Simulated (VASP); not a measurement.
# Cd (Im-3m) in VASP: single point with PBE

Aim: the single point of Cd with PBE.

Everything below comes from runs of VASP 6.6.1. Logs are shortened: lines on timing, memory, paths and dates and some standing lists are left out, and cuts for length are marked.

### Step 1. The cell of the first run

It takes space group Im-3m (No. 229, cubic). The conventional cell has a = 3.674 Å, b = 3.674 Å, c = 3.674 Å, α = 90.00°, β = 90.00°, γ = 90.00°. Cd (site symmetry m-3m) has 14 Cd at 3.18 to 3.67 Å within 4.2 Å.

This isn't the form of Cd at room conditions, which is hcp.

### Step 2. Single point, PBE

The input, INCAR:

```
SYSTEM = Cd
ALGO     = Normal         ! electronic algorithm
EDIFF    = 1E-6           ! SCF threshold, eV
ENCUT    = 520            ! plane-wave cutoff, eV
GGA      = PE             ! functional
ISIF     = 2              ! what is computed and relaxed
ISMEAR   = -1             ! smearing method
LASPH    = .TRUE.         ! aspherical terms in the spheres
LCHARG   = .FALSE.        ! write CHGCAR
LREAL    = .FALSE.        ! projectors in reciprocal space
LWAVE    = .FALSE.        ! write WAVECAR
NBANDS   = 12             ! bands
NELM     = 60             ! most SCF steps
PREC     = Accurate       ! precision mode
SIGMA    = 0.06122561905347299 ! smearing width, eV
```

The input, KPOINTS:

```
k-points
0
G
  42 42 42
  0 0 0
```

The input, POSCAR:

```
Cd
1.0
   -1.8369715462      1.8369715462      1.8369715462
    1.8369715462     -1.8369715462      1.8369715462
    1.8369715462      1.8369715462     -1.8369715462
Cd
1
Direct
    0.0000000000      0.0000000000      0.0000000000
```

Potentials or basis: VASP PAW PBE potentials, release 64 (Cd).

On the command line:

```
$ cat potpaw_PBE.64/Cd/POTCAR > POTCAR
$ mpirun -np 1 vasp_std > vasp.out
```

OUTCAR:

```text
SYSTEM = Cd
   EDIFF = 1E-6
   ENCUT = 520
   GGA = PE
   ISIF = 2
   ISMEAR = -1
   LASPH = .TRUE.
   LREAL = .FALSE.
   NELM = 60
   PREC = Accurate

 ion  position               nearest neighbor table
   1  0.000  0.000  0.000-

  LATTYP: Found a body centered cubic cell.
 ALAT       =     3.6739430924

  Lattice vectors:

 A1 = (  -1.8369715462,   1.8369715462,   1.8369715462)
 A2 = (   1.8369715462,  -1.8369715462,   1.8369715462)
 A3 = (   1.8369715462,   1.8369715462,  -1.8369715462)

Analysis of symmetry for initial positions (statically):
=====================================================================
 Subroutine PRICEL returns:
 Original cell was already a primitive cell.

 Routine SETGRP: Setting up the symmetry group for a
 body centered cubic supercell.

 Subroutine GETGRP returns: Found 48 space group operations
 (whereof 48 operations were pure point group operations)
 out of a pool of 48 trial point group operations.

The static configuration has the point symmetry O_h .

Analysis of symmetry for dynamics (positions and initial velocities):
=====================================================================
 Subroutine PRICEL returns:
 Original cell was already a primitive cell.

 Routine SETGRP: Setting up the symmetry group for a
 body centered cubic supercell.

 Subroutine GETGRP returns: Found 48 space group operations
 (whereof 48 operations were pure point group operations)
 out of a pool of 48 trial point group operations.

The dynamic configuration has the point symmetry O_h .

 Subroutine INISYM returns: Found 48 space group operations
 (whereof 48 operations are pure point group operations),
 and found     1 'primitive' translations

----------------------------------------------------------------------------------------

                                     Primitive cell

  volume of cell :      24.7952

  direct lattice vectors                    reciprocal lattice vectors
    -1.836971546  1.836971546  1.836971546     0.000000000  0.272187123  0.272187123
     1.836971546 -1.836971546  1.836971546     0.272187123  0.000000000  0.272187123
     1.836971546  1.836971546 -1.836971546     0.272187123  0.272187123  0.000000000

  length of vectors
     3.181728050  3.181728050  3.181728050     0.384930721  0.384930721  0.384930721

  position of ions in fractional coordinates (direct lattice)
     0.000000000  0.000000000  0.000000000
[... 81 lines left out ...]
   NFREE  =      0    steps in history (QN), initial steepest desc. (CG)
   ISIF   =      2    stress and relaxation
   ISYM   =      2    0-nonsym 1-usesym 2-fastsym
   POTIM  = 0.5000    time-step for ionic-motion
   TEBEG  =    0.0;   TEEND  =   0.0 temperature during run
   PSTRESS=    0.0 pullay stress
   NELECT =      12.0000    total number of electrons
   NUPDOWN=      -1.0000    fix difference up-down
   EMIN   =  10.00;   EMAX   =-10.00  energy-range for DOS
   EFERMI =   0.00;   METHOD = LEGACY
   ISMEAR =    -1;   SIGMA  =   0.06  broadening in eV -4-tet -1-fermi 0-gaus
   EFERMI_NEDOS =   21; number of points for ismear=-14 and -15
   IALGO  =     38    algorithm
   IMIX   =      4    mixing-type and parameters
     AMIX     =   0.40;   BMIX     =  1.00
     AMIX_MAG =   1.60;   BMIX_MAG =  1.00
  volume/ion in A,a.u.               =      24.80       167.33
  Fermi-wavevector in a.u.,A,eV,Ry     =   1.285325  2.428911 22.477632  1.652059
  Thomas-Fermi vector in A             =   2.417466
   LORBIT       =      0    0 simple, 1 ext, 2 COOP (PROOUT), +10 PAW based schemes
   GGA     = PE    functional components
   LHFCALC =     F    Hartree Fock is set to
   AEXX    =    0.0000 exact exchange contribution
   IVDW    =     0    specifies the selected vdW correction
   LEPSILON=     F    determine dielectric tensor
   LRPA    =     F    only Hartree local field effects (RPA)
 non-spin polarized calculation
  energy-cutoff  :      520.00
  volume of cell :       24.80
 maximum number of plane-waves:       682
   NGX = 11   NGY = 11   NGZ = 11

 number of electron      11.9999993 magnetization

 Free energy of the ion-electron system (eV)
  ---------------------------------------------------
  ext. energy  EPLUGINS =         0.00000000
  ---------------------------------------------------
  free energy    TOTEN  =        -0.68665494 eV

  energy without entropy =       -0.68165391  energy(sigma->0) =       -0.68415442

 E-fermi :   1.9890     XC(G=0): -10.3265

 val. band max:        1.9881234406   @ k =   0.4286   0.0476   0.0000
 cond. band min:       1.9896349526   @ k =   0.3571   0.1429   0.0952
 fundamental gap:      0.0015115119
 Fermi energy:         1.9890408242

 k-point     1 :       0.0000    0.0000    0.0000
  band No.  band energies     occupation
      1      -6.9142      2.00000
      2      -6.9142      2.00000
      3      -6.9142      2.00000
      4      -6.4137      2.00000
      5      -6.4137      2.00000
      6      -5.9065      2.00000
      7      16.7083      0.00000
      8      16.7083      0.00000
      9      16.7083      0.00000
     10      16.9678      0.00000
     11      16.9678      0.00000
     12      16.9678      0.00000
[... 331 lines left out ...]
 k-point    24 :       0.0476    0.0238    0.0000
  band No.  band energies     occupation
      1      -6.9218      2.00000
      2      -6.9125      2.00000
      3      -6.8842      2.00000
      4      -6.4240      2.00000
      5      -6.4136      2.00000
      6      -5.8079      2.00000
      7      15.4691      0.00000
      8      15.8726      0.00000
      9      16.1537      0.00000
     10      16.7728      0.00000
     11      16.8975      0.00000
     12      17.0002      0.00000

 [... further k-points ...]

------------------------ aborting loop because EDIFF is reached ----------------------------------------

  FORCE on cell =-STRESS in cart. coord.  units (eV):
  Direction    XX          YY          ZZ          XY          YZ          ZX
  --------------------------------------------------------------------------------------
  -------------------------------------------------------------------------------------
  Total       -0.2437256     -0.2437256     -0.2437256     -0.0000000     -0.0000000     -0.0000000
  in kB      -15.7486892    -15.7486892    -15.7486892     -0.0000000     -0.0000000     -0.0000000
  external PRESSURE =     -15.7486892 kB  Pullay stress =       0.0000000 kB

 VOLUME and BASIS-vectors are now :
 -----------------------------------------------------------------------------
  energy-cutoff  :      520.00
  volume of cell :       24.80
      direct lattice vectors                 reciprocal lattice vectors
    -1.836971546  1.836971546  1.836971546     0.000000000  0.272187123  0.272187123
     1.836971546 -1.836971546  1.836971546     0.272187123  0.000000000  0.272187123
     1.836971546  1.836971546 -1.836971546     0.272187123  0.272187123  0.000000000

 POSITION                                       TOTAL-FORCE (eV/Angst)
 -----------------------------------------------------------------------------------
      0.00000      0.00000      0.00000         0.000000      0.000000      0.000000
 -----------------------------------------------------------------------------------
    total drift:                                0.000000      0.000000     -0.000000

  FREE ENERGIE OF THE ION-ELECTRON SYSTEM (eV)
  ---------------------------------------------------
  free  energy   TOTEN  =        -0.6866549391 eV

  energy  without entropy=       -0.6816539083  energy(sigma->0) =       -0.68415442
```

OSZICAR:

```text
N       E                     dE             d eps       ncg     rms          rms(c)
DAV:   1     0.696653169330E+02    0.69665E+02   -0.68358E+03 48832   0.970E+02
DAV:   2     0.603043010868E+00   -0.69062E+02   -0.65813E+02 50268   0.233E+02
DAV:   3    -0.715358295003E+00   -0.13184E+01   -0.13178E+01 53244   0.360E+01
DAV:   4    -0.717018976703E+00   -0.16607E-02   -0.16606E-02 50228   0.127E+00
DAV:   5    -0.717023190956E+00   -0.42143E-05   -0.42142E-05 52656   0.634E-02    0.225E+00
DAV:   6    -0.687071683544E+00    0.29952E-01   -0.84870E-02 52356   0.350E+00    0.190E+00
DAV:   7    -0.686214728616E+00    0.85695E-03   -0.80341E-03 49424   0.886E-01    0.966E-01
DAV:   8    -0.686612315325E+00   -0.39759E-03   -0.12944E-03 47168   0.471E-01    0.581E-02
DAV:   9    -0.686651314428E+00   -0.38999E-04   -0.20441E-05 52888   0.438E-02    0.800E-03
DAV:  10    -0.686655067725E+00   -0.37533E-05   -0.33280E-06 47464   0.183E-02    0.131E-03
DAV:  11    -0.686654939144E+00    0.12858E-06   -0.17138E-08 24260   0.127E-03
   1 F= -.68665494E+00 E0= -.68415442E+00  d E =-.500103E-02
```

stdout:

```text
POSCAR found type information on POSCAR Cd
 POSCAR found :  1 types and       1 ions
 scaLAPACK will be used
 LDA part: xc-table for (Slater+PW92), standard interpolation
 POSCAR, INCAR and KPOINTS ok, starting setup
 FFT: planning ... GRIDC
 FFT: planning ... GRID_SOFT
 FFT: planning ... GRID
 WAVECAR not read
 entering main loop
```

It took 4.2 min on 1 thread of Intel Xeon 8481C, shared host; peak memory 0.6 GiB.

Results:

```
Free energy            : -0.6867 eV
Pressure               : -1.6 GPa
Band gap on the k mesh : zero (bands 6 and 7 overlap by 4.44 eV)
```
